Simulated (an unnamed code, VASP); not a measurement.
## Al in VASP and in the unnamed code

```
CELL_PARAMETERS angstrom
0.00000 1.99178 1.99178
1.99178 0.00000 1.99178
1.99178 1.99178 0.00000
ATOMIC_POSITIONS crystal
Al 0.00000 0.00000 0.00000
```

Alike in both runs: functional LDA; k mesh 18 × 18 × 18; occupations gaussian, width 0.1 eV; no spin polarisation.

The unnamed code relaxed the structure, and its values are those at the end. VASP's run is a single point on that final structure, the one shown.

|  | VASP | unnamed code |
| --- | --- | --- |
| version | VASP 6.6.1 | unnamed code |
| potentials or method | VASP PAW LDA potentials, release 64 (Al) | scalar-relativistic, plane waves, PAW |
| plane-wave cutoff (eV) | 500 | 420 |
| valence electrons in the cell | 3 | 3 |

```tsv
	VASP	unnamed code	unnamed code less VASP
gap on the k mesh at the Fermi level (eV)	none	none	-
pressure (GPa)	0.1	0.0	-0.09
```

The unnamed code warns that its potentials were made for another functional, while VASP's fit it. LDA's correlation is that of Perdew and Zunger in VASP and of Perdew and Wang (1992) in the unnamed code. A gap of «none» marks a metal or a gap that the smearing closes.

How long it took:

- unnamed code: 1.6 s of wall time on 4 threads of an Intel Xeon Platinum 8375C (Ice Lake), started by `dft run input.yaml --threads 4 --pin off --max-ram 10240MiB --backend cpu --events-out ev --progress --plain --runs-dir out`.

Each time is that of a single run on a host shared with other jobs, which can slow it. The unnamed code's time covers its whole relaxation, of 4 steps. The unnamed code was a development build.
